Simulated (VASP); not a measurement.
CrGa3: single point with r2SCAN

The system is CrGa3.

```
Ga Cr
1.0
     0.00000    3.25710    3.25710
     3.25710    0.00000    3.25710
     3.25710    3.25710    0.00000
Ga Cr
3 1
Direct
  0.25000 0.25000 0.25000
  0.75000 0.75000 0.75000
  0.50000 0.50000 0.50000
  0.00000 0.00000 0.00000
```

```json
{"Program": "VASP 6.6.1", "Task": "single point", "Functional": "r2SCAN", "Potentials or basis": "VASP PAW PBE potentials, release 64 (Ga_d, Cr_pv)", "Cutoff": "520 eV", "k mesh": "12 × 12 × 12", "Occupations": "gaussian, width 0.1 eV", "Spin": "no spin polarisation"}
```

```json
{
  "Pressure": "-10.8 GPa",
  "Band gap on the k mesh": "zero (an odd number of electrons rules out a gap without spin polarisation)"
}
```

Levels at points of the mesh, in eV from the Fermi level:
```csv
k point,band 22,band 23,band 24,band 25,band 26,band 27,band 28,band 29,band 30,band 31
"(0.00, 0.00, 0.00)",-2.24,-1.75,-0.08,-0.08,0.37,0.65,0.65,0.65,2.99,2.99
"(0.50, 0.00, 0.00)",-2.52,-2.16,-0.97,-0.27,-0.27,0.24,0.24,2.10,2.10,2.47
"(0.50, 0.50, 0.00)",-3.59,-3.59,-1.42,-0.47,-0.47,0.19,0.95,1.31,4.01,6.94
```

Wall time 11 min on 1 thread of Oxide Virtual Turin-like Processor, on a shared host, peak memory 0.28 GiB.

Caveat: the cell stands under tension; the PAW data sets were made with another functional, which shifts forces and pressure a little; the run has no spin polarisation. Spin polarisation is off, so any magnetic state and its effect on volume and gap are missing.
